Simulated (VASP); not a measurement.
**Si8BC8N: single point with PBE**

The system is Si8BC8N.

```
CELL_PARAMETERS angstrom
5.58587 -0.11332 -0.04111
-0.11332 5.71893 -0.01133
-0.04111 -0.01133 6.07304
ATOMIC_POSITIONS crystal
Si 0.72185 0.73985 0.75083
Si 0.37364 0.10548 0.11934
Si 0.96672 0.14602 0.37516
Si 0.47603 0.29979 0.63736
Si 0.60242 0.67819 0.30925
Si 0.14778 0.48428 0.72526
Si 0.09859 0.75266 0.08368
Si 0.87249 0.39480 0.05900
C 0.75435 0.98960 0.58183
C 0.87499 0.91407 0.20034
C 0.72694 0.07043 0.04861
C 0.14563 0.21609 0.88640
C 0.30146 0.86236 0.90441
C 0.29219 0.10979 0.42677
C 0.31730 0.81191 0.69483
C 0.75537 0.18103 0.86029
B 0.47751 0.99600 0.58144
N 0.70166 0.52409 0.53191
```

```
Program                : VASP 6.6.1
Task                   : single point
Functional             : PBE
Potentials or basis    : VASP PAW PBE potentials, release 64 (Si, C, B, N)
Cutoff                 : 520 eV
k mesh                 : 4 × 4 × 4
Occupations            : fermi-dirac, width 0.3447 eV
Spin                   : no spin polarisation
Dipole correction      : no
Further INCAR settings : LREAL = Auto; ALGO = Fast; EDIFF = 1e-06; NBANDS = 51
```

The pressure is 20.2 GPa. The largest force is 6.280 eV/Å and the band gap on the k mesh is zero (bands 36 and 37 overlap by 0.19 eV).

Forces in eV/Å, atoms in the order of the input:
```
Si   0.959 -2.708  0.636
Si   0.994  1.165 -0.573
Si   0.548  0.954  3.248
Si   2.494  4.890  0.994
Si   0.693  0.258 -2.064
Si  -0.354  1.972 -1.205
Si  -1.492 -4.061  2.085
Si   1.200  1.818  1.572
C    0.926  3.647 -0.088
C   -3.735 -0.639 -2.151
C   -2.661 -2.716  4.319
C    0.747  1.046  2.134
C   -0.025  1.374  1.481
C    0.302  1.339 -2.897
C    1.403 -2.321 -0.663
C   -0.152  0.742 -4.586
B   -0.673 -5.291 -3.316
N   -1.175 -1.472  1.073
```

Stress tensor (GPa, compression positive):
```
 8.73  2.71 -7.61
 2.71 28.85  4.41
-7.61  4.41 22.98
```

Levels at points of the mesh, in eV from the Fermi level:
```
           k point  band 33  band 34  band 35  band 36  band 37  band 38  band 39  band 40
(0.00, 0.00, 0.00)    -1.13    -0.72    -0.24     0.01     0.40     0.92     1.27     1.44
(0.50, 0.00, 0.00)    -1.45    -1.22    -0.58    -0.31     0.22     0.74     0.98     1.68
(0.00, 0.50, 0.00)    -1.27    -0.78    -0.45    -0.08     0.17     0.51     1.07     1.58
(0.50, 0.50, 0.00)    -1.78    -1.49    -1.11    -0.30     0.15     0.70     1.12     1.38
(0.00, 0.00, 0.50)    -1.22    -0.69    -0.44     0.11     0.36     0.66     1.11     1.27
(0.50, 0.00, 0.50)    -1.10    -0.90    -0.67    -0.37    -0.06     0.66     0.80     1.04
(0.00, 0.50, 0.50)    -1.64    -1.03    -0.51    -0.43     0.48     0.67     1.27     1.49
(0.50, 0.50, 0.50)    -1.68    -1.08    -0.94    -0.42     0.30     0.87     1.23     1.61
```

Wall time 15 min on 1 thread of Oxide Virtual Turin-like Processor, on a shared host, peak memory 0.39 GiB.

Caveat: the atoms stand as in a frame of molecular dynamics; so wide a smearing shifts energies and pressures.
